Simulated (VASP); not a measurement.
# CsPbCl3 (Pm-3m) in VASP: notebook, part 2 of 2

VASP 6.6.1. Earlier steps stand in the parts before.

### 3 Single point, PBE+D3(BJ)

This run uses another cell than the first one, of 34.51 Å³/atom.

INCAR

```
  ALGO = Normal
  EDIFF = 1E-6
  ENCUT = 500
  GGA = PE
  GGA_COMPAT = F
  ISIF = 2
  ISMEAR = 0
  IVDW = 12
  LASPH = T
  LCHARG = F
  LREAL = F
  LWAVE = F
  NBANDS = 30
  NELM = 120
  PREC = Accurate
  SIGMA = 0.01
```

KPOINTS

```
k-points
0
Gamma
  4 4 4
```

POSCAR

```
CsPbCl3
1.0
    5.5673814169      0.0000000000      0.0000000000
    0.0000000000      5.5673814169      0.0000000000
    0.0000000000      0.0000000000      5.5673814169
Cs Pb Cl
1 1 3
Direct
    0.0000000000      0.0000000000      0.0000000000
    0.5000000000      0.5000000000      0.5000000000
    0.5000000000      0.5000000000      0.0000000000
    0.0000000000      0.5000000000      0.5000000000
    0.5000000000      0.0000000000      0.5000000000
```

Potentials or basis: VASP PAW PBE potentials, release 64 (Cs_sv, Pb_d, Cl).

Command:

```sh
$ cat potpaw_PBE.64/Cs_sv/POTCAR potpaw_PBE.64/Pb_d/POTCAR potpaw_PBE.64/Cl/POTCAR > POTCAR
$ mpirun -np 1 vasp_std > vasp.out
```

OUTCAR:

```text
EDIFF = 1E-6
   ENCUT = 500
   GGA = PE
   ISIF = 2
   ISMEAR = 0
   IVDW = 12
   LASPH = T
   LREAL = F
   NELM = 120
   PREC = Accurate
 IVDW          = 12

 ion  position               nearest neighbor table
   1  0.000  0.000  0.000-
   2  0.500  0.500  0.500-   3 2.78   4 2.78   5 2.78   3 2.78   5 2.78   4 2.78
   3  0.500  0.500  0.000-   2 2.78   2 2.78
   4  0.000  0.500  0.500-   2 2.78   2 2.78
   5  0.500  0.000  0.500-   2 2.78   2 2.78

  LATTYP: Found a simple cubic cell.
 ALAT       =     5.5673814169

  Lattice vectors:

 A1 = (   5.5673814169,   0.0000000000,   0.0000000000)
 A2 = (   0.0000000000,   5.5673814169,   0.0000000000)
 A3 = (   0.0000000000,   0.0000000000,   5.5673814169)

Analysis of symmetry for initial positions (statically):
=====================================================================
 Subroutine PRICEL returns:
 Original cell was already a primitive cell.

 Routine SETGRP: Setting up the symmetry group for a
 simple cubic supercell.

 Subroutine GETGRP returns: Found 48 space group operations
 (whereof 48 operations were pure point group operations)
 out of a pool of 48 trial point group operations.

The static configuration has the point symmetry O_h .

Analysis of symmetry for dynamics (positions and initial velocities):
=====================================================================
 Subroutine PRICEL returns:
 Original cell was already a primitive cell.

 Routine SETGRP: Setting up the symmetry group for a
 simple cubic supercell.

 Subroutine GETGRP returns: Found 48 space group operations
 (whereof 48 operations were pure point group operations)
 out of a pool of 48 trial point group operations.

The dynamic configuration has the point symmetry O_h .

[... 105 lines left out ...]
   EFERMI_NEDOS =   21; number of points for ismear=-14 and -15
   IALGO  =     38    algorithm
   IMIX   =      4    mixing-type and parameters
     AMIX     =   0.40;   BMIX     =  1.00
     AMIX_MAG =   1.60;   BMIX_MAG =  1.00
  volume/ion in A,a.u.               =      34.51       232.91
  Fermi-wavevector in a.u.,A,eV,Ry     =   1.038105  1.961735 14.662490  1.077663
  Thomas-Fermi vector in A             =   2.172574
   LORBIT       =      0    0 simple, 1 ext, 2 COOP (PROOUT), +10 PAW based schemes
   GGA     = PE    functional components
   LHFCALC =     F    Hartree Fock is set to
   AEXX    =    0.0000 exact exchange contribution
   IVDW    =    12    specifies the selected vdW correction
   LEPSILON=     F    determine dielectric tensor
   LRPA    =     F    only Hartree local field effects (RPA)
 non-spin polarized calculation
 Gauss-broadening in eV      SIGMA  =   0.01
  energy-cutoff  :      500.00
  volume of cell :      172.57
 maximum number of plane-waves:      4416
 NGX is ok and might be reduce to    42

 number of electron      43.9999988 magnetization

 Free energy of the ion-electron system (eV)
  ---------------------------------------------------
  ext. energy  EPLUGINS =         0.00000000
  ---------------------------------------------------
  free energy    TOTEN  =       -17.43034167 eV

  energy without entropy =      -17.43034167  energy(sigma->0) =      -17.43034167

 E-fermi :   2.1225     XC(G=0):  -7.9074

 val. band max:        2.0757876753   @ k =   0.5000   0.5000   0.5000
 cond. band min:       3.9187723739   @ k =   0.5000   0.5000   0.5000
 fundamental gap:      1.8429846986
 Fermi energy:         2.1224840456

 k-point     1 :       0.0000    0.0000    0.0000
  band No.  band energies     occupation
      1     -19.4116      2.00000
      2     -14.8639      2.00000
      3     -14.8639      2.00000
      4     -14.5869      2.00000
      5     -14.5869      2.00000
      6     -14.5869      2.00000
[... 319 lines left out ...]
     29       7.5188      0.00000
     30       8.7324      0.00000

------------------------ aborting loop because EDIFF is reached ----------------------------------------

 Edisp (eV)   -1.02177

 E8    (eV) :    -0.4692

  FORCE on cell =-STRESS in cart. coord.  units (eV):
  Direction    XX          YY          ZZ          XY          YZ          ZX
  --------------------------------------------------------------------------------------
  -------------------------------------------------------------------------------------
  Total       1.63364     1.63364     1.63364    -0.00000     0.00000     0.00000
  in kB      15.16751    15.16751    15.16751    -0.00000     0.00000     0.00000
  external pressure =       15.17 kB  Pullay stress =        0.00 kB

 VOLUME and BASIS-vectors are now :
 -----------------------------------------------------------------------------
  energy-cutoff  :      500.00
  volume of cell :      172.57
      direct lattice vectors                 reciprocal lattice vectors
     5.567381417  0.000000000  0.000000000     0.179617656  0.000000000  0.000000000
     0.000000000  5.567381417  0.000000000     0.000000000  0.179617656  0.000000000
     0.000000000  0.000000000  5.567381417     0.000000000  0.000000000  0.179617656

 POSITION                                       TOTAL-FORCE (eV/Angst)
 -----------------------------------------------------------------------------------
      0.00000      0.00000      0.00000         0.000000      0.000000      0.000000
      2.78369      2.78369      2.78369         0.000000      0.000000      0.000000
      2.78369      2.78369      0.00000         0.000000      0.000000      0.000000
      0.00000      2.78369      2.78369         0.000000      0.000000      0.000000
      2.78369      0.00000      2.78369         0.000000      0.000000      0.000000
 -----------------------------------------------------------------------------------
    total drift:                                0.000000     -0.000000     -0.000000

  FREE ENERGIE OF THE ION-ELECTRON SYSTEM (eV)
  ---------------------------------------------------
  free  energy   TOTEN  =       -18.4521099755 eV

  energy  without entropy=      -18.4521099755  energy(sigma->0) =      -18.45210998
```

It took 48 s on 1 thread of Intel Xeon (Emerald Rapids), shared host; peak memory 0.28 GiB.

Results:

```
Free energy                : -18.4521 eV
Pressure                   : 1.5 GPa
Band gap on the k mesh     : 1.84 eV
Dispersion energy per atom : -0.204 eV
```

Levels at points of the mesh, in eV from the valence-band top:
```csv
k point,band 19,band 20,band 21,band 22,band 23,band 24,band 25,band 26
"(0.00, 0.00, 0.00)",-2.82,-2.70,-2.70,-2.70,3.23,4.12,4.12,5.05
"(0.50, 0.00, 0.00)",-2.91,-2.82,-2.82,-1.77,2.98,4.58,5.06,5.30
"(0.50, 0.50, 0.00)",-3.01,-2.90,-2.38,-0.86,2.46,2.46,4.89,5.27
"(0.50, 0.50, 0.50)",-2.37,-2.37,-2.37,0.00,1.84,1.84,1.84,5.00
```

Caveat: three body term missing; spin-orbit coupling is left out, which moves the levels of the heavy elements. A k mesh can miss the band edges.
